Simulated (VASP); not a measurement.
# Co (P6_3/mmc) in VASP: notebook

Co is run at these levels: revPBE+D3(BJ), PBEsol+D4; tasks: relaxation of cell and atoms, single point.

Program: VASP 6.6.1. These are calculated values, not measurements. Logs are shortened: lines on timing, memory, paths and dates and some standing lists are left out, and cuts for length are marked.

## (1) The cell of the first run

It takes space group P6_3/mmc (No. 194, hexagonal). Conventional cell: a = 2.471 Å, b = 2.471 Å, c = 8.088 Å, α = 90.00°, β = 90.00°, γ = 120.00°. Co (site symmetry -6m2) has 12 Co at 2.47 Å within 3.3 Å. Within 3.3 Å of Co (site symmetry -3m) lie 12 Co at 2.47 Å.

## (2) Relaxation of cell and atoms, revPBE+D3(BJ), collinear spin, ferromagnetic start

The input, INCAR:

```
SYSTEM = Co
  PREC = Accurate
  ENCUT = 600
  EDIFF = 1E-6
  ISMEAR = -1
  SIGMA = 0.05
  LREAL = .False.
  LASPH = .True.
  NELM = 150
  ALGO = Normal
  ISIF = 3
  LWAVE = .False.
  LCHARG = .False.
  ISPIN = 2
  MAGMOM = 2 2 2 2
  LORBIT = 11
  LMAXMIX = 4
  GGA = RE
  IVDW = 12
  IBRION = 2
  NSW = 60
  EDIFFG = -0.01
```

The input, KPOINTS:

```
regular mesh
0
Gamma
  12 12 4
  0 0 0
```

The input, POSCAR:

```
Co
1.0
    2.4705617809      0.0000000000      0.0000000000
   -1.2352808905      2.1395692639      0.0000000000
    0.0000000000      0.0000000000      8.0882338000
Co
4
Direct
    0.6666666667      0.3333333333      0.7500000000
    0.0000000000      0.0000000000      0.5000000000
    0.3333333333      0.6666666667      0.2500000000
    0.0000000000      0.0000000000      0.0000000000
```

Potentials or basis: VASP PAW PBE potentials, release 64 (Co).

Run with:

```console
$ cat potpaw_PBE.64/Co/POTCAR > POTCAR
$ mpirun -np 1 vasp_std > vasp.out
```

OUTCAR:

```text
SYSTEM = Co
   PREC = Accurate
   ENCUT = 600
   EDIFF = 1E-6
   ISMEAR = -1
   LREAL = .False.
   LASPH = .True.
   NELM = 150
   ISIF = 3
   ISPIN = 2
   LORBIT = 11
   GGA = RE
   IVDW = 12
   IBRION = 2
   NSW = 60
   EDIFFG = -0.01
 IVDW          = 12

 ion  position               nearest neighbor table
   1  0.667  0.333  0.750-   2 2.47   4 2.47   2 2.47   4 2.47   2 2.47   4 2.47
   2  0.000  0.000  0.500-   1 2.47   3 2.47   1 2.47   3 2.47   1 2.47   3 2.47
   3  0.333  0.667  0.250-   2 2.47   4 2.47   2 2.47   4 2.47   2 2.47   4 2.47
   4  0.000  0.000  0.000-   1 2.47   3 2.47   1 2.47   3 2.47   1 2.47   3 2.47

  LATTYP: Found a hexagonal cell.
 ALAT       =     2.4705617809
 C/A-ratio  =     3.2738439745

  Lattice vectors:

 A1 = (   2.4705617809,   0.0000000000,   0.0000000000)
 A2 = (  -1.2352808905,   2.1395692639,   0.0000000000)
 A3 = (   0.0000000000,   0.0000000000,   8.0882338000)

Analysis of symmetry for initial positions (statically):
=====================================================================
 Subroutine PRICEL returns:
 Original cell was already a primitive cell.

 Routine SETGRP: Setting up the symmetry group for a
 hexagonal supercell.

 Subroutine GETGRP returns: Found 24 space group operations
 (whereof 12 operations were pure point group operations)
 out of a pool of 24 trial point group operations.

The static configuration has the point symmetry D_3d.
 The point group associated with its full space group is D_6h.

Analysis of symmetry for dynamics (positions and initial velocities):
=====================================================================
 Subroutine PRICEL returns:
 Original cell was already a primitive cell.

 Routine SETGRP: Setting up the symmetry group for a
 hexagonal supercell.

 Subroutine GETGRP returns: Found 24 space group operations
 (whereof 12 operations were pure point group operations)
 out of a pool of 24 trial point group operations.

The dynamic configuration has the point symmetry D_3d.
 The point group associated with its full space group is D_6h.

Analysis of structural, dynamic, and magnetic symmetry:
=====================================================================
 Subroutine PRICEL returns:
 Original cell was already a primitive cell.

 Routine SETGRP: Setting up the symmetry group for a
 hexagonal supercell.

 Subroutine GETGRP returns: Found 24 space group operations
 (whereof 12 operations were pure point group operations)
 out of a pool of 24 trial point group operations.

The overall configuration has the point symmetry D_3d.
[... 108 lines left out ...]
   IBRION =      2    ionic relax: 0-MD 1-quasi-New 2-CG
   NFREE  =      1    steps in history (QN), initial steepest desc. (CG)
   ISIF   =      3    stress and relaxation
   ISYM   =      2    0-nonsym 1-usesym 2-fastsym
   POTIM  = 0.5000    time-step for ionic-motion
   TEBEG  =    0.0;   TEEND  =   0.0 temperature during run
   PSTRESS=    0.0 pullay stress
   NELECT =      36.0000    total number of electrons
   NUPDOWN=      -1.0000    fix difference up-down
   EMIN   =  10.00;   EMAX   =-10.00  energy-range for DOS
   EFERMI =   0.00;   METHOD = LEGACY
   ISMEAR =    -1;   SIGMA  =   0.05  broadening in eV -4-tet -1-fermi 0-gaus
   EFERMI_NEDOS =   21; number of points for ismear=-14 and -15
   IALGO  =     38    algorithm
   IMIX   =      4    mixing-type and parameters
     AMIX     =   0.40;   BMIX     =  1.00
     AMIX_MAG =   1.60;   BMIX_MAG =  1.00
  volume/ion in A,a.u.               =      10.69        72.13
  Fermi-wavevector in a.u.,A,eV,Ry     =   1.545908  2.921343 32.515647  2.389833
  Thomas-Fermi vector in A             =   2.651220
   LORBIT       =     11    0 simple, 1 ext, 2 COOP (PROOUT), +10 PAW based schemes
   GGA     = RE    functional components
   LHFCALC =     F    Hartree Fock is set to
   AEXX    =    0.0000 exact exchange contribution
   IVDW    =    12    specifies the selected vdW correction
   LEPSILON=     F    determine dielectric tensor
   LRPA    =     F    only Hartree local field effects (RPA)
 conjugate gradient relaxation of ions
 spin polarized calculation
  energy-cutoff  :      600.00
  volume of cell :       42.75
 maximum number of plane-waves:      1473
 NGX is ok and might be reduce to    20

--------------------------------------- Ionic step        1  -------------------------------------------

 number of electron      36.0000004 magnetization       6.6058925

 Free energy of the ion-electron system (eV)
  ---------------------------------------------------
  ext. energy  EPLUGINS =         0.00000000
  ---------------------------------------------------
  free energy    TOTEN  =       -26.44859987 eV

  energy without entropy =      -26.41518132  energy(sigma->0) =      -26.43189060

------------------------ aborting loop because EDIFF is reached ----------------------------------------

 Edisp (eV)   -3.25290

 E8    (eV) :    -2.2862
[... 159 lines left out ...]
--------------------------------------- Ionic step        5  -------------------------------------------

 number of electron      36.0000002 magnetization       6.5283964

 Free energy of the ion-electron system (eV)
  ---------------------------------------------------
  ext. energy  EPLUGINS =         0.00000000
  ---------------------------------------------------
  free energy    TOTEN  =       -26.39457755 eV

  energy without entropy =      -26.36213240  energy(sigma->0) =      -26.37835498

 E-fermi :  10.9356     XC(G=0): -13.5383

 val. band max:       10.9223146692   @ k =   0.4167   0.0833   0.2500
 cond. band min:      10.9387525815   @ k =   0.0833   0.0833   0.2500
 fundamental gap:      0.0164379123
 Fermi energy:        10.9356026326

 spin component 1

 k-point     1 :       0.0000    0.0000    0.0000
  band No.  band energies     occupation
      1       1.7622      1.00000
      2       4.0387      1.00000
      3       4.0683      1.00000
      4       5.5711      1.00000
      5       7.8412      1.00000
      6       7.8758      1.00000
[... 685 lines left out ...]
     25      19.6815      0.00000
     26      20.9217      0.00000

 [... further k-points ...]

 spin component 2

 k-point     1 :       0.0000    0.0000    0.0000
  band No.  band energies     occupation
      1       1.7472      1.00000
      2       4.1153      1.00000
      3       4.1190      1.00000
      4       6.5113      1.00000
      5       9.1992      1.00000
      6       9.2667      1.00000
[... 722 lines left out ...]
  FREE ENERGIE OF THE ION-ELECTRON SYSTEM (eV)
  ---------------------------------------------------
  free  energy   TOTEN  =       -29.7189280773 eV

  energy  without entropy=      -29.6864829313  energy(sigma->0) =      -29.70270550

 reached required accuracy - stopping structural energy minimisation

 total charge

# of ion       s       p       d       tot
------------------------------------------
    1        0.507   0.559   7.277   8.343
    2        0.508   0.555   7.285   8.348
    3        0.507   0.559   7.277   8.343
    4        0.508   0.555   7.285   8.348
--------------------------------------------------
tot          2.031   2.227  29.125  33.383

 magnetization (x)

# of ion       s       p       d       tot
------------------------------------------
    1       -0.014  -0.055   1.724   1.655
    2       -0.014  -0.052   1.702   1.635
    3       -0.014  -0.055   1.724   1.655
    4       -0.014  -0.052   1.702   1.635
--------------------------------------------------
tot         -0.057  -0.214   6.850   6.580
```

CONTCAR:

```text
Co
   1.00000000000000
     2.4632951757096833    0.0000000000001721    0.0000000000000000
    -1.2316475879045452    2.1332761992056346    0.0000000000000000
    -0.0000000000000000   -0.0000000000000000    7.9678840614677560
  Co
     4
Direct
     0.6666666667000030    0.3333333332999970    0.7500000000000000
     1.0000000000000000    1.0000000000000000    0.5000000000000000
     0.3333333332999970    0.6666666667000030    0.2500000000000000
     1.0000000000000000    0.0000000000000000    1.0000000000000000

  0.00000000E+00  0.00000000E+00  0.00000000E+00
  0.00000000E+00  0.00000000E+00  0.00000000E+00
  0.00000000E+00  0.00000000E+00  0.00000000E+00
  0.00000000E+00  0.00000000E+00  0.00000000E+00
```

Wall time 21 min (1 thread of Intel Xeon 8259CL, shared host); peak memory 0.28 GiB.

Results:

```yaml
Free_energy: -29.7189 eV
Relaxed_volume: 10.47 Å³/atom
Relaxed_cell: a = 2.463 Å, b = 2.463 Å, c = 7.968 Å, α = 90.00°, β = 90.00°, γ = 120.00°
Space_group_after_relaxing_to_0.1_Å: P6_3/mmc (No. 194)
Energy_gained_by_relaxing: 4.4 meV/atom
Ionic_steps: 5
Pressure_after_relaxing: -0.1 GPa
Net_moment: 6.53 μB per cell
Site_moments: Co +1.66, +1.64 (each value once) μB
Valence_electrons_inside_the_program's_atomic_spheres: Co 8.34, 8.35 (each value once)
Dispersion_energy_per_atom: -0.831 eV
```

Stress tensor (GPa, compression positive):
```
-0.02  0.00  0.00
 0.00 -0.02  0.00
 0.00  0.00 -0.11
```

Step by step:
| step | energy change (eV) | largest force (eV/Å) | pressure (GPa) | volume (Å³) |
| --- | --- | --- | --- | --- |
| 1 | 0.0000 | 0.0000 | -4.59 | 42.75 |
| 2 | -0.0012 | 0.0000 | 5.50 | 40.89 |
| 3 | -0.0164 | 0.0000 | 0.41 | 41.79 |
| 4 | -0.0164 | 0.0000 | 0.25 | 41.81 |
| 5 | -0.0174 | 0.0000 | -0.05 | 41.87 |

Final structure:
```yaml
crystal:
  lattice:
    - [2.46330, 0.00000, 0.00000]
    - [-1.23165, 2.13328, 0.00000]
    - [0.00000, 0.00000, 7.96788]
  atoms:
    - { symbol: Co, position: [0.66667, 0.33333, 0.75000] }
    - { symbol: Co, position: [0.00000, 0.00000, 0.50000] }
    - { symbol: Co, position: [0.33333, 0.66667, 0.25000] }
    - { symbol: Co, position: [0.00000, 0.00000, 0.00000] }
```

Levels at points of the mesh, in eV from the Fermi level:
Spin up:
| k point | band 20 | band 21 | band 22 | band 23 | band 24 | band 25 |
| --- | --- | --- | --- | --- | --- | --- |
| (0.00, 0.00, 0.00) | -1.20 | -1.20 | -0.78 | -0.78 | -0.16 | 6.62 |
| (0.50, 0.00, 0.00) | -0.52 | 0.25 | 1.40 | 2.54 | 3.19 | 7.21 |
| (0.00, 0.00, 0.50) | -1.70 | -0.97 | -0.97 | -0.97 | -0.97 | 9.70 |
| (0.50, 0.00, 0.50) | -0.58 | 1.27 | 1.27 | 2.88 | 2.88 | 7.58 |
Spin down:
```
           k point  band 10  band 11  band 12  band 13  band 14  band 15  band 16  band 17  band 18  band 19
(0.00, 0.00, 0.00)    -1.19    -1.10    -0.87    -0.87    -0.83    -0.83    -0.24     0.04     0.04     0.40
(0.50, 0.00, 0.00)    -1.23    -0.79    -0.13    -0.09     0.48     1.21     1.26     1.27     1.28     1.35
(0.00, 0.00, 0.50)    -1.09    -1.09    -1.09    -0.99    -0.99    -0.99    -0.99     0.24     0.24     0.24
(0.50, 0.00, 0.50)    -0.92    -0.89    -0.89    -0.24    -0.24     0.85     0.85     1.23     1.23     1.34
```

Caveat: the PAW data sets were made with another functional, which shifts forces and pressure a little.

## (3) Single point, PBEsol+D4, collinear spin, ferromagnetic start

This run uses another cell than the first one, of 10.90 Å³/atom.

The input, INCAR:

```
SYSTEM = Co
PREC = Accurate ; ENCUT = 690
EDIFF = 1E-6 ; ISMEAR = -1
SIGMA = 0.05 ; LREAL = .False.
LASPH = .True. ; NELM = 200
ALGO = Normal ; ISIF = 2
LWAVE = .False. ; LCHARG = .False.
ISPIN = 2 ; MAGMOM = 2 2 2 2
LORBIT = 11 ; LMAXMIX = 4
GGA = PS ; IVDW = 13
NBANDS = 46 ; GGA_COMPAT = .False.
```

The input, KPOINTS:

```
Automatic mesh
0
Gamma
  12 12 4
  0 0 0
```

The input, POSCAR:

```
Co
1.0
    2.4869235940      0.0000000000      0.0000000000
   -1.2434617971      2.1537390097      0.0000000000
    0.0000000000      0.0000000000      8.1417998233
Co
4
Direct
    0.6666666667      0.3333333333      0.7500000000
    0.0000000000      0.0000000000      0.5000000000
    0.3333333333      0.6666666667      0.2500000000
    0.0000000000      0.0000000000      0.0000000000
```

Potentials or basis: VASP PAW PBE potentials, release 64 (Co_sv).

Run with:

```console
$ cat potpaw_PBE.64/Co_sv/POTCAR > POTCAR
$ mpirun -np 1 vasp_std > vasp.out
```

It took 5.6 min on 1 thread of Intel Xeon Platinum 8259CL at 2.50GHz (Skylake/Cascade Lake), shared host; peak memory 0.37 GiB.

Results (log left out):

| Property | Result |
| --- | --- |
| Free energy | -32.1551 eV |
| Pressure | -14.2 GPa |
| Net moment | 6.66 μB per cell |
| Site moments | Co +1.73, +1.71 (each value once) μB |
| Valence electrons inside the program's atomic spheres | Co 15.04, 15.05 (each value once) |
| Dispersion energy per atom | -0.245 eV |

Stress tensor (GPa, compression positive):
```
-12.99   0.00   0.00
  0.00 -12.99   0.00
  0.00   0.00 -16.76
```

Levels at points of the mesh, in eV from the Fermi level:
Spin up:
```tsv
k point	band 35	band 36	band 37	band 38	band 39	band 40	band 41	band 42
(0.00, 0.00, 0.00)	-1.50	-1.20	-1.20	-0.81	-0.81	-0.42	6.01	14.45
(0.50, 0.00, 0.00)	-0.57	-0.55	0.15	1.23	2.36	2.96	6.80	6.82
(0.00, 0.00, 0.50)	-1.66	-1.66	-0.98	-0.98	-0.98	-0.98	8.97	8.97
(0.50, 0.00, 0.50)	-0.58	-0.58	1.14	1.14	2.66	2.66	7.14	7.14
```
Spin down:
| k point | band 26 | band 27 | band 28 | band 29 | band 30 | band 31 | band 32 | band 33 | band 34 | band 35 |
| --- | --- | --- | --- | --- | --- | --- | --- | --- | --- | --- |
| (0.00, 0.00, 0.00) | -1.09 | -1.09 | -0.81 | -0.81 | -0.76 | -0.76 | -0.40 | 0.07 | 0.07 | 0.42 |
| (0.50, 0.00, 0.00) | -1.10 | -0.79 | -0.07 | -0.04 | 0.46 | 1.21 | 1.22 | 1.23 | 1.27 | 1.32 |
| (0.00, 0.00, 0.50) | -1.01 | -1.01 | -1.01 | -0.90 | -0.90 | -0.90 | -0.90 | 0.26 | 0.26 | 0.26 |
| (0.50, 0.00, 0.50) | -0.86 | -0.82 | -0.82 | -0.23 | -0.23 | 0.83 | 0.83 | 1.23 | 1.23 | 1.33 |

Caveat: the cell stands under tension; the PAW data sets were made with another functional, which shifts forces and pressure a little.
